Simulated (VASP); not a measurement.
# MgO: single point with PBE+D3(BJ)

The system is MgO, a slab with vacuum.

```xyz
4
Lattice="3.2945 0.0000 0.0000 -1.6473 2.8531 0.0000 0.0000 0.0000 17.5000" Properties=species:S:1:pos:R:3 pbc="T T T"
Mg    0.0000    1.9021    4.5000
Mg    0.5491    1.5851    8.8000
O     1.6473    0.9510    4.5000
O    -1.0982    2.5361    8.8000
```

This cell differs from its parent crystal: layers slid over each other.

```
Program                : VASP 6.6.1
Task                   : single point
Functional             : PBE
Dispersion             : D3(BJ)
Potentials or basis    : VASP PAW PBE potentials, release 64 (Mg, O)
Cutoff                 : 520 eV
k mesh                 : 9 × 9 × 1
Occupations            : gaussian, width 0.05 eV
Spin                   : no spin polarisation
Dipole correction      : yes
Further INCAR settings : ALGO = Normal; EDIFF = 1e-06; NBANDS = 16; NELMDL = -8
```

| Quantity | Value |
| --- | --- |
| Largest force | 0.068 eV/Å |
| Band gap on the k mesh | 3.00 eV (least direct gap 3.34 eV) |
| Dispersion energy per atom | -0.102 eV |

Forces in eV/Å, atoms in the order of the input:
```
Mg  -0.012  0.007  0.066
Mg   0.012 -0.007 -0.066
O   -0.004  0.003  0.003
O    0.004 -0.003 -0.003
```

Levels at points of the mesh, in eV from the valence-band top:
```tsv
k point	band 6	band 7	band 8	band 9	band 10	band 11
(0.00, 0.00, 0.00)	-0.35	-0.34	-0.34	3.00	4.01	5.09
```

Wall time 71 s on 1 thread of Intel Xeon 8481C, on a shared host, peak memory 0.34 GiB.

Caveat: the cell differs from its parent crystal (layers slid over each other).
